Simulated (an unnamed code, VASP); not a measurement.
## MgCd2S3 in VASP and in the unnamed code

```xyz
6
Lattice="3.8271 0.0000 0.0000 -1.9136 3.3144 0.0000 0.0000 0.0000 9.3796" Properties=species:S:1:pos:R:3 pbc="T T T"
Mg    0.0000    0.0000    4.6898
Cd    1.9136    1.1048    1.6053
Cd    0.0000    2.2096    7.7743
S     1.9136    1.1048    6.1527
S     0.0000    2.2096    3.2269
S     0.0000    0.0000    0.0000
```

Change from the starting cell: species swapped into the Ca2H3Br type (P-3m1, No. 164).

Alike in both runs: functional PBE; k mesh 6 × 6 × 4; occupations gaussian, width 0.1 eV; no spin polarisation.

The unnamed code relaxed the structure, and its values are those at the end. VASP's run is a single point on that final structure, the one shown.

```csv
,VASP,unnamed code
version,VASP 6.6.1,unnamed code
potentials or method,"VASP PAW PBE potentials, release 64 (Mg, Cd, S)","scalar-relativistic, plane waves, PAW"
plane-wave cutoff (eV),520,420
valence electrons in the cell,44,68
```

```tsv
	VASP	unnamed code	unnamed code less VASP
gap on the k mesh at the Fermi level (eV)	0.90	0.91	+0.010
least direct gap on the mesh (eV)	1.44	1.45	+0.009
pressure (GPa)	0.2	0.0	-0.20
rms of the force components (eV/Å)	0.018	0.002	-0.0158
```

VASP's potentials hold 44 valence electrons a cell and the unnamed code's 68, so a difference there can come from the potentials and not from the codes.

Cost of the runs:

- unnamed code: 249 s of wall time on 1 thread of an Intel Xeon at 2.5 GHz (Skylake/Cascade Lake), started by `dft run input.yaml --threads 1 --pin off --max-ram 2560MiB --backend cpu --events-out ev --progress --plain --runs-dir out`.

Each time is that of a single run on a host shared with other jobs, which can slow it. The unnamed code's time covers its whole relaxation, of 18 steps. The unnamed code was a development build.
